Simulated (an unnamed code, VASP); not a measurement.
**SrAl2O2: VASP beside the unnamed code**

File INCAR:

```
SYSTEM = SrAl2O2
PREC     = Accurate       ! precision mode
ENCUT    = 1340           ! plane-wave cutoff, eV
EDIFF    = 1E-7           ! SCF threshold, eV
ISMEAR   = 0              ! smearing method
SIGMA    = 0.1            ! smearing width, eV
LREAL    = .FALSE.        ! projectors in reciprocal space
LASPH    = .TRUE.         ! aspherical terms in the spheres
NELM     = 120            ! most SCF steps
ALGO     = Normal         ! electronic algorithm
ISIF     = 3              ! what is computed and relaxed
LWAVE    = .FALSE.        ! write WAVECAR
LCHARG   = .FALSE.        ! write CHGCAR
GGA      = PE             ! functional
IBRION   = 2              ! ionic algorithm
NSW      = 90             ! ionic steps
EDIFFG   = -0.04          ! ionic threshold
GGA_COMPAT= .FALSE.      
NELMIN   = 4
```

File KPOINTS:

```
regular mesh
0
G
  4 4 4
  0 0 0
```

File POSCAR:

```
SrAl2O2
1.0
    4.8918363900      0.0000000000      0.0000000000
    0.0000000000      4.8918363900      0.0000000000
    0.0000000000      0.0000000000      3.7593392100
Sr Al O
1 2 2
Direct
    0.0000000000      0.0000000000      0.0000000000
    0.0000000000      0.5000000000      0.5000000000
    0.5000000000      0.0000000000      0.5000000000
    0.0000000000      0.0000000000      0.5000000000
    0.5000000000      0.5000000000      0.0000000000
```

Input for the unnamed code:

```yaml
crystal:
  lattice:
    - [4.89183639, 0.0, 0.0]
    - [0.0, 4.89183639, 0.0]
    - [0.0, 0.0, 3.75933921]
  atoms:
    - { symbol: Sr, position: [0.0, 0.0, 0.0] }
    - { symbol: Al, position: [0.0, 0.5, 0.5] }
    - { symbol: Al, position: [0.5, 0.0, 0.5] }
    - { symbol: O, position: [0.0, 0.0, 0.5] }
    - { symbol: O, position: [0.5, 0.5, 0.0] }
basis:
  ecutwfc: 420
kpoints:
  mp_grid: { grid: [4, 4, 4] }
hamiltonian:
  xc: pbe
scf:
  occupations: { method: gaussian, width: 0.1 }
  lower_state_search: "off"
output:
  forces: true
  stress: true
  eigenvalues: true
relax:
  adjacent_minimum: "off"
  f_tol: 0.04
  max_steps: 70
  cell: { stress_tol: 0.4 }
```

Alike in both runs: task relaxation of cell and atoms; functional PBE; k mesh 4 × 4 × 4; occupations gaussian, width 0.1 eV; no spin polarisation.

```csv
,VASP,unnamed code
version,VASP 6.6.1,unnamed code
potentials or method,"VASP PAW PBE potentials, release 64 (Sr_sv, Al, O_h)","scalar-relativistic, plane waves, PAW"
plane-wave cutoff (eV),1340,420
valence electrons in the cell,28,28
```

The unnamed code gave:

- gap on the k mesh at the Fermi level, each at its own relaxed structure (eV): none
- relaxed volume (Å³/atom): 20.59
- relaxed length of the cell vector where the two differ most in proportion (Å): 7.270

What did VASP give for the same quantities?

gap on the k mesh at the Fermi level, each at its own relaxed structure (eV): none; relaxed volume (Å³/atom): 17.53; relaxed length of the cell vector where the two differ most in proportion (Å): 5.816.

A gap of «none» marks a metal or a gap that the smearing closes. One of these differences is far larger than is usual between the two programs; its cause wasn't traced.

The k mesh is coarse, so the values compare programs but aren't converged.

Run times:

|  | VASP | unnamed code |
| --- | --- | --- |
| wall time | not given | 94 s |
| run on | 1 core | 1 thread |
| processor | Intel Xeon 6975P-C (Granite Rapids) | Intel Xeon at 2.7 GHz |
| launch command | `mpirun -np 1 vasp_std > vasp.out` | `dft run input.yaml --threads 1 --pin off --max-ram 2560MiB --backend cpu --events-out ev --progress --plain --runs-dir out` |

Each run was timed once on a host shared with other jobs, which can slow it. The unnamed code's time covers its whole relaxation, of 29 steps. The unnamed code was a development build. These times show the scale of the cost.
